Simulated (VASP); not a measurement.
# Co (Fd-3m) in VASP: a series of runs

Co is run at these levels: PBE; tasks: single point.

All numbers are computed with VASP 6.6.1; they aren't measurements. Logs are shortened: lines on timing, memory, paths and dates and some standing lists are left out, and cuts for length are marked.

## Step 1: The cell of the first run

It takes space group Fd-3m (No. 227, cubic). Conventional cell: a = 6.512 Å, b = 6.512 Å, c = 6.512 Å, α = 90.00°, β = 90.00°, γ = 90.00°. Within 3.6 Å of Co (site symmetry -43m) lie 16 Co at 2.70 to 2.82 Å. Co (site symmetry -3m) has 12 Co at 2.30 to 2.70 Å within 3.0 Å.

## Step 2: Single point, PBE, collinear spin, ferromagnetic start

Input file INCAR:

```
  PREC = Accurate
  ENCUT = 520
  EDIFF = 1E-7
  ISMEAR = 0
  SIGMA = 0.1
  LREAL = F
  LASPH = T
  NELM = 150
  ALGO = Normal
  ISIF = 2
  LWAVE = F
  LCHARG = F
  ISPIN = 2
  MAGMOM = 2.03 2.03 2.03 2.03 2.03 2.03
  LORBIT = 11
  LMAXMIX = 4
  GGA = PE
  NBANDS = 40
```

Input file KPOINTS:

```
Automatic mesh
0
Gamma
  10 10 10
```

Input file POSCAR:

```
Co
1.0
    0.0000000000      3.2561113464      3.2561113464
    3.2561113464      0.0000000000      3.2561113464
    3.2561113464      3.2561113464      0.0000000000
Co
6
Direct
    0.7500000000      0.7500000000      0.7500000000
    0.5000000000      0.5000000000      0.5000000000
    0.1250000000      0.1250000000      0.6250000000
    0.1250000000      0.6250000000      0.1250000000
    0.6250000000      0.1250000000      0.1250000000
    0.1250000000      0.1250000000      0.1250000000
```

Potentials or basis: VASP PAW PBE potentials, release 64 (Co).

Command:

```sh
> cat potpaw_PBE.64/Co/POTCAR > POTCAR
> mpirun -np 1 vasp_std > vasp.out
```

OUTCAR:

```text
PREC = Accurate
   ENCUT = 520
   EDIFF = 1E-7
   ISMEAR = 0
   LREAL = F
   LASPH = T
   NELM = 150
   ISIF = 2
   ISPIN = 2
   LORBIT = 11
   GGA = PE

 ion  position               nearest neighbor table
   1  0.750  0.750  0.750-   3 2.70   4 2.70   5 2.70   6 2.70   6 2.70   6 2.70   3 2.70   5 2.70
                             5 2.70   3 2.70   4 2.70   4 2.70   2 2.82   2 2.82   2 2.82   2 2.82
   2  0.500  0.500  0.500-   6 2.70   6 2.70   6 2.70   3 2.70   4 2.70   5 2.70   4 2.70   5 2.70
                             3 2.70   3 2.70   5 2.70   4 2.70   1 2.82   1 2.82   1 2.82   1 2.82
   3  0.125  0.125  0.625-   6 2.30   4 2.30   5 2.30   6 2.30   4 2.30   5 2.30   1 2.70   2 2.70
                             2 2.70   1 2.70   2 2.70   1 2.70
   4  0.125  0.625  0.125-   6 2.30   3 2.30   3 2.30   5 2.30   6 2.30   5 2.30   1 2.70   2 2.70
                             2 2.70   1 2.70   2 2.70   1 2.70
   5  0.625  0.125  0.125-   6 2.30   3 2.30   4 2.30   3 2.30   4 2.30   6 2.30   1 2.70   2 2.70
                             1 2.70   2 2.70   1 2.70   2 2.70
   6  0.125  0.125  0.125-   3 2.30   4 2.30   5 2.30   3 2.30   4 2.30   5 2.30   2 2.70   1 2.70
                             2 2.70   1 2.70   2 2.70   1 2.70

  LATTYP: Found a face centered cubic cell.
 ALAT       =     6.5122226928

  Lattice vectors:

 A1 = (   0.0000000000,   3.2561113464,   3.2561113464)
 A2 = (   3.2561113464,   0.0000000000,   3.2561113464)
 A3 = (   3.2561113464,   3.2561113464,   0.0000000000)

Analysis of symmetry for initial positions (statically):
=====================================================================
 Subroutine PRICEL returns:
 Original cell was already a primitive cell.

 Routine SETGRP: Setting up the symmetry group for a
 face centered cubic supercell.

 Subroutine GETGRP returns: Found 48 space group operations
 (whereof 24 operations were pure point group operations)
 out of a pool of 48 trial point group operations.

The static configuration has the point symmetry T_d .
 The point group associated with its full space group is O_h .

Analysis of symmetry for dynamics (positions and initial velocities):
=====================================================================
 Subroutine PRICEL returns:
 Original cell was already a primitive cell.

 Routine SETGRP: Setting up the symmetry group for a
 face centered cubic supercell.

 Subroutine GETGRP returns: Found 48 space group operations
 (whereof 24 operations were pure point group operations)
 out of a pool of 48 trial point group operations.

The dynamic configuration has the point symmetry T_d .
 The point group associated with its full space group is O_h .

Analysis of structural, dynamic, and magnetic symmetry:
=====================================================================
 Subroutine PRICEL returns:
 Original cell was already a primitive cell.

 Routine SETGRP: Setting up the symmetry group for a
 face centered cubic supercell.

 Subroutine GETGRP returns: Found 48 space group operations
 (whereof 24 operations were pure point group operations)
 out of a pool of 48 trial point group operations.

The overall configuration has the point symmetry T_d .
 The point group associated with its full space group is O_h .

 Subroutine INISYM returns: Found 48 space group operations
 (whereof 24 operations are pure point group operations),
 and found     1 'primitive' translations

----------------------------------------------------------------------------------------

                                     Primitive cell

  volume of cell :      69.0443

  direct lattice vectors                    reciprocal lattice vectors
     0.000000000  3.256111346  3.256111346    -0.153557402  0.153557402  0.153557402
     3.256111346  0.000000000  3.256111346     0.153557402 -0.153557402  0.153557402
     3.256111346  3.256111346  0.000000000     0.153557402  0.153557402 -0.153557402

  length of vectors
     4.604836827  4.604836827  4.604836827     0.265969223  0.265969223  0.265969223

  position of ions in fractional coordinates (direct lattice)
     0.750000000  0.750000000  0.750000000
     0.500000000  0.500000000  0.500000000
     0.125000000  0.125000000  0.625000000
     0.125000000  0.625000000  0.125000000
     0.625000000  0.125000000  0.125000000
     0.125000000  0.125000000  0.125000000

  ion indices of the primitive-cell ions
   primitive index   ion index
                 1           1
                 2           2
                 3           3
                 4           4
                 5           5
                 6           6

----------------------------------------------------------------------------------------

 KPOINTS: Automatic mesh

Automatic generation of k-mesh.
 Grid dimensions read from file:
 generate k-points for:   10   10   10

 Generating k-lattice:

  Cartesian coordinates                     Fractional coordinates (reciprocal lattice)
    -0.015355740  0.015355740  0.015355740     0.100000000  0.000000000  0.000000000
     0.015355740 -0.015355740  0.015355740     0.000000000  0.100000000  0.000000000
     0.015355740  0.015355740 -0.015355740     0.000000000  0.000000000  0.100000000

  Length of vectors
     0.026596922  0.026596922  0.026596922

  Shift w.r.t. Gamma in fractional coordinates (k-lattice)
     0.000000000  0.000000000  0.000000000

 Subroutine IBZKPT returns following result:
 ===========================================

 Found     47 irreducible k-points:

 Following reciprocal coordinates:
            Coordinates               Weight
  0.000000  0.000000  0.000000      1.000000
  0.100000  0.000000  0.000000      8.000000
  0.200000  0.000000  0.000000      8.000000
  0.300000  0.000000  0.000000      8.000000
  0.400000  0.000000  0.000000      8.000000
  0.500000  0.000000  0.000000      4.000000
[... 16 lines left out ...]
  0.300000  0.300000  0.000000      6.000000
  0.400000  0.300000  0.000000     24.000000
 [... further k-points ...]
   k-points           NKPTS =     47   k-points in BZ     NKDIM =     47   number of bands    NBANDS=     40
   number of dos      NEDOS =    301   number of ions     NIONS =      6
   total plane-waves  NPLWV =  46656
   dimension x,y,z NGX =    36 NGY =   36 NGZ =   36
   dimension x,y,z NGXF=    72 NGYF=   72 NGZF=   72
   ions per type =               6
   NGX,Y,Z   is equivalent  to a cutoff of  13.00, 13.00, 13.00 a.u.
   NGXF,Y,Z  is equivalent  to a cutoff of  25.99, 25.99, 25.99 a.u.
 SYSTEM =  unknown system
   PREC   = accura    normal or accurate (medium, high low for compatibility)
   ISTART =      0    job   : 0-new  1-cont  2-samecut
   ICHARG =      2    charge: 1-file 2-atom 10-const
   ISPIN  =      2    spin polarized calculation?
   LNONCOLLINEAR =      F non collinear calculations
   LSORBIT =      F    spin-orbit coupling
   LASPH  =      T    aspherical Exc in radial PAW
   ENCUT  =  520.0 eV  38.22 Ry    6.18 a.u.   8.56  8.56  8.56*2*pi/ulx,y,z
   NELM   =    150;   NELMIN=  2; NELMDL= -5     # of ELM steps
   EDIFF  = 0.1E-06   stopping-criterion for ELM
   LREAL  =      F    real-space projection
   EDIFFG = 0.1E-05   stopping-criterion for IOM
   NSW    =      0    number of steps for IOM
   IBRION =     -1    ionic relax: 0-MD 1-quasi-New 2-CG
   NFREE  =      0    steps in history (QN), initial steepest desc. (CG)
   ISIF   =      2    stress and relaxation
   ISYM   =      2    0-nonsym 1-usesym 2-fastsym
   POTIM  = 0.5000    time-step for ionic-motion
   TEBEG  =    0.0;   TEEND  =   0.0 temperature during run
   PSTRESS=    0.0 pullay stress
   NELECT =      54.0000    total number of electrons
   NUPDOWN=      -1.0000    fix difference up-down
   EMIN   =  10.00;   EMAX   =-10.00  energy-range for DOS
   EFERMI =   0.00;   METHOD = LEGACY
   ISMEAR =     0;   SIGMA  =   0.10  broadening in eV -4-tet -1-fermi 0-gaus
   EFERMI_NEDOS =   21; number of points for ismear=-14 and -15
   IALGO  =     38    algorithm
   IMIX   =      4    mixing-type and parameters
     AMIX     =   0.40;   BMIX     =  1.00
     AMIX_MAG =   1.60;   BMIX_MAG =  1.00
  volume/ion in A,a.u.               =      11.51        77.66
  Fermi-wavevector in a.u.,A,eV,Ry     =   1.508332  2.850333 30.954129  2.275064
  Thomas-Fermi vector in A             =   2.618800
   LORBIT       =     11    0 simple, 1 ext, 2 COOP (PROOUT), +10 PAW based schemes
   GGA     = PE    functional components
   LHFCALC =     F    Hartree Fock is set to
   AEXX    =    0.0000 exact exchange contribution
   IVDW    =     0    specifies the selected vdW correction
   LEPSILON=     F    determine dielectric tensor
   LRPA    =     F    only Hartree local field effects (RPA)
 spin polarized calculation
 Gauss-broadening in eV      SIGMA  =   0.10
  energy-cutoff  :      520.00
  volume of cell :       69.04
 maximum number of plane-waves:      1876
 NGX is ok and might be reduce to    36

 number of electron      54.0000012 magnetization       9.9932633

 number of electron      54.0000012 magnetization      10.3911471

 Free energy of the ion-electron system (eV)
  ---------------------------------------------------
  ext. energy  EPLUGINS =         0.00000000
  ---------------------------------------------------
  free energy    TOTEN  =       -41.05642689 eV

  energy without entropy =      -41.02337271  energy(sigma->0) =      -41.03989980

 E-fermi :   9.7688     XC(G=0): -13.0276

 val. band max:        9.7646560497   @ k =  -0.4000   0.2000   0.0000
 cond. band min:       9.7714534511   @ k =  -0.3000   0.5000   0.2000
 fundamental gap:      0.0067974014
 Fermi energy:         9.7687879916

 spin component 1

 k-point     1 :       0.0000    0.0000    0.0000
  band No.  band energies     occupation
      1       0.8275      1.00000
      2       3.5931      1.00000
      3       4.7205      1.00000
      4       4.7205      1.00000
      5       4.7205      1.00000
      6       5.3416      1.00000
[... 31 lines left out ...]
     38      15.9657      0.00000
     39      16.5315      0.00000
[... 964 lines left out ...]
     38      18.5631      0.00000
     39      19.9466      0.00000

 [... further k-points ...]

 spin component 2

 k-point     1 :       0.0000    0.0000    0.0000
  band No.  band energies     occupation
      1       0.8640      1.00000
      2       4.7658      1.00000
      3       5.9414      1.00000
      4       5.9414      1.00000
      5       5.9414      1.00000
      6       6.6269      1.00000
[... 31 lines left out ...]
     38      16.7626      0.00000
     39      17.3677      0.00000
[... 964 lines left out ...]
     38      19.1292      0.00000
     39      20.4906      0.00000

 [... further k-points ...]

 [bands above 39 left out]

------------------------ aborting loop because EDIFF is reached ----------------------------------------

  FORCE on cell =-STRESS in cart. coord.  units (eV):
  Direction    XX          YY          ZZ          XY          YZ          ZX
  --------------------------------------------------------------------------------------
  -------------------------------------------------------------------------------------
  Total       -0.3093299     -0.3093299     -0.3093299      0.0000000      0.0000000     -0.0000000
  in kB       -7.1780212     -7.1780212     -7.1780212      0.0000000      0.0000000     -0.0000000
  external PRESSURE =      -7.1780212 kB  Pullay stress =       0.0000000 kB

 VOLUME and BASIS-vectors are now :
 -----------------------------------------------------------------------------
  energy-cutoff  :      520.00
  volume of cell :       69.04
      direct lattice vectors                 reciprocal lattice vectors
     0.000000000  3.256111346  3.256111346    -0.153557402  0.153557402  0.153557402
     3.256111346  0.000000000  3.256111346     0.153557402 -0.153557402  0.153557402
     3.256111346  3.256111346  0.000000000     0.153557402  0.153557402 -0.153557402

 POSITION                                       TOTAL-FORCE (eV/Angst)
 -----------------------------------------------------------------------------------
      4.88417      4.88417      4.88417        -0.000000     -0.000000     -0.000000
      3.25611      3.25611      3.25611         0.000000      0.000000     -0.000000
      2.44208      2.44208      0.81403         0.000000     -0.000000      0.000000
      2.44208      0.81403      2.44208         0.000000     -0.000000      0.000000
      0.81403      2.44208      2.44208         0.000000     -0.000000     -0.000000
      0.81403      0.81403      0.81403         0.000000     -0.000000     -0.000000
 -----------------------------------------------------------------------------------
    total drift:                                0.000000      0.000000      0.000000

  FREE ENERGIE OF THE ION-ELECTRON SYSTEM (eV)
  ---------------------------------------------------
  free  energy   TOTEN  =       -41.0564268906 eV

  energy  without entropy=      -41.0233727113  energy(sigma->0) =      -41.03989980

 total charge

# of ion       s       p       d       tot
------------------------------------------
    1        0.387   0.387   7.176   7.951
    2        0.387   0.387   7.176   7.951
    3        0.529   0.555   7.284   8.368
    4        0.529   0.555   7.284   8.368
    5        0.529   0.555   7.284   8.368
    6        0.529   0.555   7.284   8.368
--------------------------------------------------
tot          2.890   2.995  43.490  49.375

 magnetization (x)

# of ion       s       p       d       tot
------------------------------------------
    1       -0.006  -0.039   1.860   1.815
    2       -0.006  -0.039   1.860   1.815
    3       -0.008  -0.053   1.785   1.724
    4       -0.008  -0.053   1.785   1.724
    5       -0.008  -0.053   1.785   1.724
    6       -0.008  -0.053   1.785   1.724
--------------------------------------------------
tot         -0.046  -0.287  10.860  10.527
```

Run time: 20 min. Hardware: 1 thread of AMD EPYC 7R13, shared host; peak memory 0.32 GiB.

Results:

```yaml
Free_energy: -41.0564 eV
Pressure: -0.7 GPa
Net_moment: 10.39 μB per cell
Site_moments: Co +1.81, +1.72 μB
Valence_electrons_inside_the_program's_atomic_spheres: Co 7.95, 8.37
```

Levels at points of the mesh, in eV from the Fermi level:
Spin up:
| k point | band 29 | band 30 | band 31 | band 32 | band 33 | band 34 | band 35 | band 36 |
| --- | --- | --- | --- | --- | --- | --- | --- | --- |
| (0.00, 0.00, 0.00) | -0.34 | -0.34 | -0.34 | 1.11 | 2.64 | 2.64 | 2.64 | 6.20 |
| (0.50, 0.00, 0.00) | -1.38 | -1.11 | -1.11 | -0.34 | 1.81 | 2.20 | 2.20 | 5.10 |
| (0.50, 0.50, 0.00) | -1.41 | -1.41 | -1.40 | -1.40 | 1.14 | 1.14 | 1.83 | 1.83 |
Spin down:
```
           k point  band 19  band 20  band 21  band 22  band 23  band 24  band 25  band 26
(0.00, 0.00, 0.00)    -0.48    -0.48     0.16     0.16     0.16     0.61     0.61     0.61
(0.50, 0.00, 0.00)    -0.55    -0.55    -0.24    -0.23    -0.23     0.11     0.16     0.33
(0.50, 0.50, 0.00)    -0.40    -0.40    -0.17    -0.17    -0.03    -0.03     0.40     0.40
```

## Step 3: Single point, PBE

This run uses another cell than the first one: it holds 2 atoms, not 6.

Input file INCAR:

```
PREC = Accurate
ENCUT = 520
EDIFF = 1E-7
ISMEAR = 0
SIGMA = 0.1
LREAL = F
LASPH = T
NELM = 60
ALGO = Normal
ISIF = 2
LWAVE = F
LCHARG = F
GGA = PE
NBANDS = 16
```

Input file KPOINTS:

```
regular mesh
0
Gamma
  6 6 6
```

Input file POSCAR:

```
Co
1.0
    0.0000000000      2.4569789975      2.4569789975
    2.4569789975      0.0000000000      2.4569789975
    2.4569789975      2.4569789975      0.0000000000
Co
2
Direct
    0.5000000000      0.5000000000      0.5000000000
    0.7500000000      0.7500000000      0.7500000000
```

Potentials or basis: VASP PAW PBE potentials, release 64 (Co).

Command:

```sh
> cat potpaw_PBE.64/Co/POTCAR > POTCAR
> mpirun -np 1 vasp_std > vasp.out
```

Wall time 12 s (1 thread of Intel Xeon 6975P-C (Granite Rapids), shared host); peak memory 0.15 GiB.

The run converged. Its results:

| Item | Value |
| --- | --- |
| Free energy | -11.4179 eV |
| Pressure | -0.7 GPa |
| Band gap on the k mesh | zero (band 9 reaches 6.77 eV, above the bottom of band 10 at 6.09 eV) |

Levels at points of the mesh, in eV from the Fermi level:
```
           k point  band 7  band 8  band 9  band 10  band 11  band 12
(0.00, 0.00, 0.00)   -1.05   -1.05   -1.05     0.28     0.28    13.31
(0.50, 0.00, 0.00)   -1.49   -0.59   -0.59     0.08     0.08     1.47
(0.50, 0.50, 0.00)   -1.33   -1.33    0.25     0.25     1.86     1.86
```

Caveat: the k points lie up to 0.37 Å⁻¹ apart; the run has no spin polarisation. Spin polarisation is off, so any magnetic state and its effect on volume and gap are missing.
